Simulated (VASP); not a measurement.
# BP (F-43m) in VASP: notebook, part 2 of 2

VASP 6.6.1.

### Step 3. Vibrations by perturbation theory, PBE

This run uses another cell than the first one, of 9.79 Å³/atom.

INCAR reads:

```
  PREC = Accurate
  ENCUT = 500
  EDIFF = 1E-8
  ISMEAR = 0
  SIGMA = 0.01
  LREAL = F
  LASPH = T
  NELM = 120
  ALGO = Normal
  ISIF = 2
  LWAVE = F
  LCHARG = F
  GGA = PE
  NBANDS = 11
  IBRION = 8
  NSW = 1
  LEPSILON = T
  GGA_COMPAT = F
```

KPOINTS reads:

```
regular mesh
0
Gamma
  10 10 10
```

POSCAR reads:

```
BP
1.0
    0.0000000000      2.1394742201      2.1394742201
    2.1394742201      0.0000000000      2.1394742201
    2.1394742201      2.1394742201      0.0000000000
B P
1 1
Direct
    0.0000000000      0.0000000000      0.0000000000
    0.2500000000      0.2500000000      0.2500000000
```

Potentials or basis: VASP PAW PBE potentials, release 64 (B, P).

Started as:

```
> cat potpaw_PBE.64/B/POTCAR potpaw_PBE.64/P/POTCAR > POTCAR
> mpirun -np 1 vasp_std > vasp.out
```

OUTCAR:

```text
PREC = Accurate
   ENCUT = 500
   EDIFF = 1E-8
   ISMEAR = 0
   LREAL = F
   LASPH = T
   NELM = 120
   ISIF = 2
   GGA = PE
   IBRION = 8
   NSW = 1
   LEPSILON = T

 ion  position               nearest neighbor table
   1  0.000  0.000  0.000-   2 1.85   2 1.85   2 1.85   2 1.85
   2  0.250  0.250  0.250-   1 1.85   1 1.85   1 1.85   1 1.85

  LATTYP: Found a face centered cubic cell.
 ALAT       =     4.2789484402

  Lattice vectors:

 A1 = (   0.0000000000,   2.1394742201,   2.1394742201)
 A2 = (   2.1394742201,   0.0000000000,   2.1394742201)
 A3 = (   2.1394742201,   2.1394742201,   0.0000000000)

Analysis of symmetry for initial positions (statically):
=====================================================================
 Subroutine PRICEL returns:
 Original cell was already a primitive cell.

 Routine SETGRP: Setting up the symmetry group for a
 face centered cubic supercell.

 Subroutine GETGRP returns: Found 24 space group operations
 (whereof 24 operations were pure point group operations)
 out of a pool of 48 trial point group operations.

The static configuration has the point symmetry T_d .

Analysis of symmetry for dynamics (positions and initial velocities):
=====================================================================
 Subroutine PRICEL returns:
 Original cell was already a primitive cell.

 Routine SETGRP: Setting up the symmetry group for a
 face centered cubic supercell.

[... 594 lines left out ...]

 PIEZOELECTRIC TENSOR (including local field effects)  for field in x, y, z        (C/m^2)
          XX          YY          ZZ          XY          YZ          ZX
  --------------------------------------------------------------------------------
  x     0.00000     0.00000    -0.00000     0.00000     0.42244     0.00000
  y    -0.00000    -0.00000     0.00000     0.00000     0.00000     0.42244
  z     0.00000    -0.00000     0.00000     0.42244     0.00000     0.00000

 BORN EFFECTIVE CHARGES (including local field effects) (in |e|, cummulative output)
 ---------------------------------------------------------------------------------
 ion    1
    1    -1.08434     0.00000     0.00000
    2     0.00000    -1.08434    -0.00000
    3     0.00000    -0.00000    -1.08434
 ion    2
    1     1.08434     0.00000    -0.00000
    2     0.00000     1.08434     0.00000
    3    -0.00000     0.00000     1.08434

 INTERNAL STRAIN TENSOR FOR ION    2 for displacements in x,y,z  (eV/Angst):
          X           Y           Z          XY          YZ          ZX
  --------------------------------------------------------------------------------
  x     0.00000     0.00000     0.00000     0.00000   -15.72184     0.00000
  y     0.00000     0.00000     0.00000     0.00000     0.00000   -15.72184
  z     0.00000     0.00000     0.00000   -15.72184     0.00000     0.00000

 SECOND DERIVATIVES (NOT SYMMETRIZED)
 ------------------------------------
               1X          1Y          1Z          2X          2Y          2Z
  1X   -26.925151    0.000000    0.000000   26.925151    0.000000    0.000000
  1Y     0.000000  -26.925151    0.000000    0.000000   26.925151    0.000000
  1Z     0.000000    0.000000  -26.925151    0.000000    0.000000   26.925151
  2X    26.931130    0.000000    0.000000  -26.931130    0.000000    0.000000
  2Y     0.000000   26.931130    0.000000    0.000000  -26.931130    0.000000
  2Z     0.000000    0.000000   26.931130    0.000000    0.000000  -26.931130

 Eigenvectors and eigenvalues of the dynamical matrix
 ----------------------------------------------------

   1 f  =   28.656352 THz   180.053167 2PiTHz  955.873000 cm-1   118.513094 meV
             X         Y         Z           dx          dy          dz
      0.000000  0.000000  0.000000     0.000000    0.000000   -0.860946
      1.069737  1.069737  1.069737     0.000000    0.000000    0.508696
[... 21 lines left out ...]
   6 f/i=    0.001393 THz     0.008754 2PiTHz    0.046474 cm-1     0.005762 meV
             X         Y         Z           dx          dy          dz
      0.000000  0.000000  0.000000     0.478329   -0.170444   -0.030367
      1.069737  1.069737  1.069737     0.809551   -0.288469   -0.051395

--------------------------------------------------------------------------------------------------------

 MACROSCOPIC STATIC DIELECTRIC TENSOR IONIC CONTRIBUTION
 ------------------------------------------------------
           0.403405     0.000000     0.000000
           0.000000     0.403405    -0.000000
           0.000000    -0.000000     0.403405
 ------------------------------------------------------

 ELASTIC MODULI CONTR FROM IONIC RELAXATION (kBar)
 Direction    XX          YY          ZZ          XY          YZ          ZX
 --------------------------------------------------------------------------------
 XX           0.0000      0.0000      0.0000      0.0000      0.0000      0.0000
 YY           0.0000      0.0000      0.0000      0.0000      0.0000      0.0000
 ZZ           0.0000      0.0000      0.0000      0.0000      0.0000      0.0000
 XY           0.0000      0.0000      0.0000   -776.1129     -0.0000      0.0000
 YZ           0.0000      0.0000      0.0000     -0.0000   -776.1129     -0.0000
 ZX           0.0000      0.0000      0.0000      0.0000     -0.0000   -776.1129
 --------------------------------------------------------------------------------

 PIEZOELECTRIC TENSOR IONIC CONTR  for field in x, y, z        (C/m^2)
          XX          YY          ZZ          XY          YZ          ZX
  --------------------------------------------------------------------------------
  x     0.00000     0.00000     0.00000    -0.00000    -0.52651    -0.00000
  y     0.00000     0.00000     0.00000     0.00000    -0.00000    -0.52651
  z     0.00000     0.00000     0.00000    -0.52651    -0.00000     0.00000
```

OSZICAR:

```text
N       E                     dE             d eps       ncg     rms          rms(c)
DAV:   1     0.941222134402E+01    0.94122E+01   -0.41463E+03  1042   0.650E+02
DAV:   2    -0.130644345098E+02   -0.22477E+02   -0.21518E+02  1357   0.115E+02
DAV:   3    -0.136321909617E+02   -0.56776E+00   -0.56640E+00  1320   0.155E+01
DAV:   4    -0.136339715772E+02   -0.17806E-02   -0.17804E-02  1189   0.101E+00
[... 145 lines left out ...]
RMM:   7    -0.404269703860E-01    0.15059E-05    0.12020E-07  6377   0.719E-04    0.129E-04
RMM:   8    -0.404260983324E-01    0.87205E-06   -0.17867E-07  6527   0.109E-04    0.573E-05
RMM:   9    -0.404258893329E-01    0.20900E-06   -0.21607E-07  6549   0.462E-05    0.116E-05
RMM:  10    -0.404258692216E-01    0.20111E-07    0.10380E-08  6712   0.770E-06    0.106E-05
RMM:  11    -0.404258646949E-01    0.45268E-08    0.10404E-08  5970   0.258E-06    0.686E-07
 Linear response finished
```

stdout:

```text
POSCAR found type information on POSCAR B P
 POSCAR found :  2 types and       2 ions
 scaLAPACK will be used
 LDA part: xc-table for (Slater+PW92), standard interpolation
 POSCAR, INCAR and KPOINTS ok, starting setup
 FFT: planning ... GRIDC
 FFT: planning ... GRID_SOFT
 FFT: planning ... GRID
 WAVECAR not read
 entering main loop
[... 23 lines left out ...]
  Direction:   3
 dielectric tensor                  component  3 :     1.616     2.133     9.299
 Linear response DOF=           2
 Linear response progress:
 first order change of Fermi-energy   0.12442E+01
 force on displaced ion       1 direction 1 : -26.925   0.000   0.000
 Born effective charge ion    1 direction 1 :  -1.093   0.000   0.000
 Linear response progress:
 first order change of Fermi-energy  -0.12441E+01
 force on displaced ion       2 direction 1 : -26.931   0.000   0.000
 Born effective charge ion    2 direction 1 :   1.073   0.000   0.000
 Born effective charges drift removed
 Linear response finished
```

Wall time 2.6 min (1 thread of Intel Xeon 8481C, shared host); peak memory 0.21 GiB.

What came out:

```yaml
Electronic_dielectric_tensor_diagonal: 9.30
Born_charges_mean_of_the_diagonal: B -1.08; P +1.08 e
Highest_phonon_frequency_at_Γ_LO-TO_splitting_left_out: 956 cm⁻¹
```

Phonon frequencies in cm⁻¹ (negative: imaginary):
```
              q point        frequencies
(0.000, 0.000, 0.000)  0 0 0 956 956 956
```

Electronic dielectric tensor:
```
9.30 0.00 0.00
0.00 9.30 0.00
0.00 0.00 9.30
```

Born effective charge tensors (e):
atom 1, B
```
-1.08  0.00  0.00
 0.00 -1.08  0.00
 0.00  0.00 -1.08
```
atom 2, P
```
1.08 0.00 0.00
0.00 1.08 0.00
0.00 0.00 1.08
```

Caveat: the cell stands under pressure or tension, which shifts response properties.
